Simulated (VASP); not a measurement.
Input of a VASP 6.6.1 run:

Contents of INCAR:

```
SYSTEM = Ir16CO2
PREC = Accurate
ENCUT = 520
EDIFF = 1E-6
ISMEAR = 0
SIGMA = 0.1
LREAL = Auto
LASPH = .TRUE.
NELM = 60
ALGO = Normal
ISIF = 2
LWAVE = .FALSE.
LCHARG = .FALSE.
LDIPOL = .TRUE.
IDIPOL = 3
DIPOL = 0.5 0.5 0.482
GGA = PE
IVDW = 12
NBANDS = 95
LUSENCCL = .FALSE.
```

Contents of KPOINTS:

```
Automatic mesh
0
G
  6 6 1
  0 0 0
```

Contents of POSCAR:

```
Ir16CO2
1.0
    5.4313155574      0.0000000000      0.0000000000
   -2.7156577787      4.7036572487      0.0000000000
    0.0000000000      0.0000000000     26.6919758739
Ir O C
16 2 1
Direct
    0.3333333333      0.1666666667      0.3184477628
    0.3333333333      0.6666666667      0.3184477628
    0.8333333333      0.1666666667      0.3184477628
    0.8333333333      0.6666666667      0.3184477628
    0.6666666667      0.3333333333      0.4015186190
    0.6666666667      0.8333333333      0.4015186190
    0.1666666667      0.3333333333      0.4015186190
    0.1666666667      0.8333333333      0.4015186190
   -0.0000004927      0.4999350514      0.4833876316
    0.0001401373      0.0000672530      0.4834347814
    0.4999492073      0.5000322025      0.4834411788
    0.5001017211     -0.0000545220      0.4833359278
    0.3332278728      0.6670723451      0.5654007119
    0.3333718855      0.1663027096      0.5654138247
    0.8335537106      0.6668069496      0.5654606418
    0.8332843442      0.1665963474      0.5654410241
    0.2907089566      0.6127842023      0.6901424094
    0.4434998726      0.2791124298      0.6933238977
    0.3671424398      0.4459020418      0.6916494469
```

Potentials or basis: VASP PAW PBE potentials, release 64 (Ir, O, C).

Command:

```sh
$ cat potpaw_PBE.64/Ir/POTCAR potpaw_PBE.64/O/POTCAR potpaw_PBE.64/C/POTCAR > POTCAR
$ mpirun -np 1 vasp_std > vasp.out
```

**Question.** Predict the band gap on the k mesh.

**Answer.** Zero (bands 80 and 81 overlap by 1.32 eV).

**Question.** What does it give for the largest force?

**Answer.** 0.644 eV/Å.

Forces on the atoms (eV/Å):
```
Ir  -0.002  0.000  0.253
Ir   0.000 -0.002  0.251
Ir   0.003  0.000  0.246
Ir  -0.001  0.002  0.251
Ir  -0.003  0.005 -0.287
Ir   0.011 -0.003 -0.293
Ir   0.004 -0.003 -0.297
Ir  -0.006 -0.001 -0.294
Ir   0.000  0.001  0.001
Ir  -0.001  0.000  0.000
Ir   0.000  0.000  0.001
Ir   0.000  0.001  0.002
Ir   0.002 -0.001  0.047
Ir   0.000  0.001  0.046
Ir  -0.001 -0.001  0.040
Ir   0.000  0.000  0.038
O   -0.465  0.421 -0.019
O    0.477 -0.432  0.026
C   -0.016  0.009 -0.010
```

Caveat: spin-orbit coupling is left out, which moves the levels of the heavy elements.

Run time: the PBE+D3(BJ) single point behind this (19 atoms in its input) took 3.6 min of wall time on one NVIDIA H100 GPU, with one MPI rank of Intel Xeon 8481C. The host was shared, so the time is rough.
